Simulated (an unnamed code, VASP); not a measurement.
## Two plane-wave programs on Al4NiPd3

The input INCAR:

```
PREC = Accurate ; ENCUT = 600
EDIFF = 1E-6 ; ISMEAR = 0
SIGMA = 0.1 ; LREAL = F
LASPH = T ; NELM = 100
ALGO = Fast ; ISIF = 3
LWAVE = F ; LCHARG = F
GGA = PE ; IBRION = 2
NSW = 100 ; EDIFFG = -0.01
```

The input KPOINTS:

```
Automatic mesh
0
Gamma
  10 10 10
```

The input POSCAR:

```
Al4NiPd3
1.0
   -3.0404899742      3.0404899742      3.0404899742
    3.0404899742     -3.0404899742      3.0404899742
    3.0404899742      3.0404899742     -3.0404899742
Al Ni Pd
4 1 3
Direct
    0.5000000000      0.5000000000      0.5000000000
    0.0000000000      0.5000000000      0.0000000000
    0.5000000000      0.0000000000      0.0000000000
    0.0000000000      0.0000000000      0.5000000000
    0.0000000000      0.0000000000      0.0000000000
    0.5000000000      0.0000000000      0.5000000000
    0.0000000000      0.5000000000      0.5000000000
    0.5000000000      0.5000000000      0.0000000000
```

Input for the unnamed code:

```yaml
crystal:
  lattice:
    - [-3.0404899742, 3.0404899742, 3.0404899742]
    - [3.0404899742, -3.0404899742, 3.0404899742]
    - [3.0404899742, 3.0404899742, -3.0404899742]
  atoms:
    - { symbol: Al, position: [0.5, 0.5, 0.5] }
    - { symbol: Al, position: [0.0, 0.5, 0.0] }
    - { symbol: Al, position: [0.5, 0.0, 0.0] }
    - { symbol: Al, position: [0.0, 0.0, 0.5] }
    - { symbol: Ni, position: [0.0, 0.0, 0.0] }
    - { symbol: Pd, position: [0.5, 0.0, 0.5] }
    - { symbol: Pd, position: [0.0, 0.5, 0.5] }
    - { symbol: Pd, position: [0.5, 0.5, 0.0] }
basis:
  ecutwfc: 420
kpoints:
  mp_grid: { grid: [10, 10, 10] }
hamiltonian:
  xc: pbe
scf:
  occupations: { method: gaussian, width: 0.1 }
output:
  forces: true
  stress: true
  eigenvalues: true
relax:
  adjacent_minimum: "off"
  f_tol: 0.01
  max_steps: 80
  cell: { stress_tol: 0.05 }
```

Alike in both runs: task relaxation of cell and atoms; functional PBE; k mesh 10 × 10 × 10; occupations gaussian, width 0.1 eV; no spin polarisation.

|  | VASP | unnamed code |
| --- | --- | --- |
| version | VASP 6.6.1 | unnamed code |
| potentials or method | VASP PAW PBE potentials, release 64 (Al, Ni, Pd), cutoff 600 eV | scalar-relativistic, plane waves, PAW |
| valence electrons in the cell | 52 | 84 |

The unnamed code gave:

| Property | Result |
| --- | --- |
| gap on the k mesh at the Fermi level, each at its own relaxed structure (eV) | none |
| relaxed volume (Å³/atom) | 14.01 |
| relaxed cell length with the largest relative difference (Å) | 5.261 |

Q: What did VASP give for the same quantities?

A: gap on the k mesh at the Fermi level, each at its own relaxed structure (eV): none; relaxed volume (Å³/atom): 14.01; relaxed cell length with the largest relative difference (Å): 5.260.

A gap of «none» marks a metal or a gap that the smearing closes. VASP's potentials hold 52 valence electrons a cell and the unnamed code's 84, so a difference there can come from the potentials and not from the codes.

How long it took:

- unnamed code: 122 s of wall time on 1 thread of an AMD EPYC 7571, started by `dft run input.yaml --threads 1 --pin off --max-ram 2560MiB --backend cpu --events-out ev --progress --plain --runs-dir out`.

Each run was timed once on a shared host, so it is rough. The unnamed code's time covers its whole relaxation, of 4 steps. The unnamed code was a development build.
